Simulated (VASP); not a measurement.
Ni, 1 atom in the cell. The structure is cubic, space group Pm-3m (No. 221). The conventional cell has a = 2.329 Å, b = 2.329 Å, c = 2.329 Å, α = 90.00°, β = 90.00°, γ = 90.00°. Ni (site symmetry m-3m) has 6 Ni at 2.33 Å within 3.1 Å. This isn't the form of Ni at room conditions, which is fcc.

| Item | Value |
| --- | --- |
| Program | VASP 6.6.1 |
| Task | electric field gradients |
| Functional | LDA |
| Potentials or basis | VASP PAW LDA potentials, release 64 (Ni) |
| Cutoff | 520 eV |
| k mesh | 16 × 16 × 16 |
| Occupations | fermi-dirac, width 0.05 eV |
| Spin | collinear spin, ferromagnetic start |
| Starting moments | [1.5] μB |
| Dipole correction | no |
| Further INCAR settings | ALGO = Normal; EDIFF = 1e-08; NBANDS = 15 |

Potentials or basis: VASP PAW LDA potentials, release 64 (Ni).

Command:

```bash
$ cat potpaw_LDA.64/Ni/POTCAR > POTCAR
$ mpirun -np 1 vasp_std > vasp.out
```

Hardware: 1 thread of Intel Xeon 8259CL (shared host).

**Question.** Estimate the wall time of this run.

**Answer.** Wall time 80 s on 1 thread of Intel Xeon 8259CL, with other jobs on the host, peak memory 0.15 GiB. Counts: scf iterations 16, k points 165.
